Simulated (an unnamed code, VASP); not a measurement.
**Two plane-wave programs on Cs3Ta**

```xyz
4
Lattice="5.2876 0.0000 0.0000 0.0000 5.2876 0.0000 0.0000 0.0000 5.2333" Properties=species:S:1:pos:R:3 pbc="T T T"
Cs    0.0000    2.6438    2.6166
Cs    2.6438    0.0000    2.6166
Cs    2.6438    2.6438    0.0000
Ta    0.0000    0.0000    0.0000
```

Alike in both runs: task single point; functional PBE; k mesh 4 × 4 × 4; occupations gaussian, width 0.1 eV; no spin polarisation.

|  | VASP | unnamed code |
| --- | --- | --- |
| version | VASP 6.6.1 | unnamed code |
| potentials or method | VASP PAW PBE potentials, release 64 (Cs_sv, Ta_pv) | scalar-relativistic, plane waves, PAW |
| plane-wave cutoff (eV) | 520 | 420 |
| valence electrons in the cell | 38 | 40 |

The unnamed code gave:

* gap on the k mesh at the Fermi level (eV): none
* pressure (GPa): 3.3
* traceless stress, the component that is largest in VASP (GPa): 0.06

Problem. Which values does VASP return?

Solution. gap on the k mesh at the Fermi level (eV): none; pressure (GPa): 3.5; traceless stress, the component that is largest in VASP (GPa): 0.06.

A gap of «none» marks a metal or a gap that the smearing closes. With one functional, cell and mesh, what is left measures potentials, basis and numerics. VASP's potentials hold 38 valence electrons a cell and the unnamed code's 40, so a difference there can come from the potentials and not from the codes.

Neither program's run includes spin-orbit coupling.

Run times:

|  | VASP | unnamed code |
| --- | --- | --- |
| wall time | not given | 3.8 s |
| run on | 1 core | 1 thread |
| processor | Intel Xeon 6975P-C (Granite Rapids) | Arm Neoverse V2 |
| launch command | `mpirun -np 1 vasp_std > vasp.out` | `dft run input.yaml --threads 1 --pin off --max-ram 2560MiB --backend cpu --events-out ev --progress --plain --runs-dir out` |

Each run was timed once on a host shared with other jobs, which can slow it. A run may also have computed things that aren't shown. The unnamed code was a development build.
